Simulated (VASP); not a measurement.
# Ni3Ge (P4/mmm) in VASP: notebook, part 2 of 2

VASP 6.6.1. Earlier steps stand in the parts before.

**3. Single point, PBEsol (uniaxial strain along a: +1.5 %)**

File INCAR:

```
SYSTEM = Ni3Ge
ALGO = Fast ; EDIFF = 1E-6
ENCUT = 520 ; GGA = PS
ISIF = 2 ; ISMEAR = 0
LASPH = .True. ; LCHARG = .False.
LREAL = .False. ; LWAVE = .False.
NBANDS = 30 ; NELM = 60
PREC = Accurate ; SIGMA = 0.1
```

File KPOINTS:

```
k-points
0
Gamma
  14 14 14
  0 0 0
```

File POSCAR:

```
Ni3Ge
1.0
    3.5777879895      0.0000000000      0.0000000000
    0.0000000000      3.5116958468      0.0000000000
    0.0000000000      0.0000000000      3.5116958468
Ni Ge
3 1
Direct
    0.5000000000      0.0000000000      0.5000000000
    0.0000000000      0.5000000000      0.5000000000
    0.5000000000      0.5000000000      0.0000000000
    0.0000000000      0.0000000000      0.0000000000
```

Potentials or basis: VASP PAW PBE potentials, release 64 (Ni, Ge_d).

The run is started by

```
> cat potpaw_PBE.64/Ni/POTCAR potpaw_PBE.64/Ge_d/POTCAR > POTCAR
> mpirun -np 1 vasp_std > vasp.out
```

OUTCAR:

```text
SYSTEM = Ni3Ge
   EDIFF = 1E-6
   ENCUT = 520
   GGA = PS
   ISIF = 2
   ISMEAR = 0
   LASPH = .True.
   LREAL = .False.
   NELM = 60
   PREC = Accurate

 ion  position               nearest neighbor table
   1  0.500  0.000  0.500-   3 2.48   3 2.48   3 2.48   3 2.48   4 2.51   2 2.51   4 2.51   2 2.51
                             2 2.51   4 2.51   4 2.51   2 2.51
   2  0.000  0.500  0.500-   4 2.48   4 2.48   4 2.48   4 2.48   3 2.51   1 2.51   1 2.51   3 2.51
                             1 2.51   3 2.51   3 2.51   1 2.51
   3  0.500  0.500  0.000-   1 2.48   1 2.48   1 2.48   1 2.48   2 2.51   4 2.51   4 2.51   2 2.51
                             2 2.51   4 2.51   2 2.51   4 2.51
   4  0.000  0.000  0.000-   2 2.48   2 2.48   2 2.48   2 2.48   1 2.51   3 2.51   3 2.51   1 2.51
                             1 2.51   3 2.51   1 2.51   3 2.51

  LATTYP: Found a simple tetragonal cell.
 ALAT       =     3.5116958468
 C/A-ratio  =     1.0188205772

  Lattice vectors:

 A1 = (   0.0000000000,   3.5116958468,   0.0000000000)
 A2 = (   0.0000000000,   0.0000000000,   3.5116958468)
 A3 = (   3.5777879895,   0.0000000000,   0.0000000000)

Analysis of symmetry for initial positions (statically):
=====================================================================
 Subroutine PRICEL returns:
[... 173 lines left out ...]
  free energy    TOTEN  =       -24.73904258 eV

  energy without entropy =      -24.72930215  energy(sigma->0) =      -24.73417236

 E-fermi :  10.1536     XC(G=0): -13.6333

 val. band max:       10.1370552995   @ k =   0.3571   0.5000   0.4286
 cond. band min:      10.1543381518   @ k =   0.0000   0.0000   0.0000
 fundamental gap:      0.0172828523
 Fermi energy:        10.1536260463

 k-point     1 :       0.0000    0.0000    0.0000
  band No.  band energies     occupation
      1     -14.4302      2.00000
      2     -14.4280      2.00000
      3     -14.4170      2.00000
      4     -14.4131      2.00000
      5     -14.4131      2.00000
      6      -2.3806      2.00000
[... 781 lines left out ...]
     29      18.9313      0.00000
     30      21.9655      0.00000

 [... further k-points ...]
[... 5 lines left out ...]
  --------------------------------------------------------------------------------------
  -------------------------------------------------------------------------------------
  Total       -0.8370879     -0.0834718     -0.0834718      0.0000000      0.0000000     -0.0000000
  in kB      -30.3971773     -3.0311115     -3.0311115      0.0000000      0.0000000     -0.0000000
  external PRESSURE =     -12.1531334 kB  Pullay stress =       0.0000000 kB

 VOLUME and BASIS-vectors are now :
 -----------------------------------------------------------------------------
  energy-cutoff  :      520.00
  volume of cell :       44.12
      direct lattice vectors                 reciprocal lattice vectors
     3.577787989  0.000000000  0.000000000     0.279502308  0.000000000  0.000000000
     0.000000000  3.511695847  0.000000000     0.000000000  0.284762703  0.000000000
     0.000000000  0.000000000  3.511695847     0.000000000  0.000000000  0.284762703

 POSITION                                       TOTAL-FORCE (eV/Angst)
 -----------------------------------------------------------------------------------
      1.78889      0.00000      1.75585         0.000000      0.000000      0.000000
      0.00000      1.75585      1.75585         0.000000      0.000000      0.000000
      1.78889      1.75585      0.00000         0.000000      0.000000      0.000000
      0.00000      0.00000      0.00000         0.000000      0.000000      0.000000
 -----------------------------------------------------------------------------------
    total drift:                                0.000000      0.000000      0.000000

  FREE ENERGIE OF THE ION-ELECTRON SYSTEM (eV)
  ---------------------------------------------------
  free  energy   TOTEN  =       -24.7390425781 eV

  energy  without entropy=      -24.7293021498  energy(sigma->0) =      -24.73417236
```

Run time: 4.1 min. Hardware: 1 thread of Intel Xeon 6975P-C (Granite Rapids), shared host; peak memory 0.41 GiB.

Results:

```yaml
Free_energy: -24.7390 eV
Pressure: -1.2 GPa
Band_gap_on_the_k_mesh: zero (bands 22 and 23 overlap by 0.28 eV)
```

Levels at points of the mesh, in eV from the Fermi level:
| k point | band 20 | band 21 | band 22 | band 23 | band 24 | band 25 |
| --- | --- | --- | --- | --- | --- | --- |
| (0.00, 0.00, 0.00) | -0.53 | -0.29 | 0.00 | 0.00 | 0.08 | 3.93 |
| (0.50, 0.00, 0.00) | -1.14 | -0.49 | 0.08 | 3.56 | 3.56 | 4.77 |
| (0.00, 0.50, 0.00) | -1.13 | -0.56 | 0.00 | 3.52 | 3.76 | 4.58 |
| (0.50, 0.50, 0.00) | -1.12 | -0.95 | -0.94 | 0.61 | 0.61 | 5.75 |
| (0.00, 0.50, 0.50) | -1.06 | -0.94 | -0.90 | 0.67 | 0.67 | 5.61 |
| (0.50, 0.50, 0.50) | -1.11 | -0.52 | -0.23 | -0.19 | -0.19 | 0.69 |

Caveat: the cell differs from its parent crystal (uniaxial strain along a: +1.5 %); the PAW data sets were made with another functional, which shifts forces and pressure a little. Spin polarisation is off, so any magnetic state and its effect on volume and gap are missing.
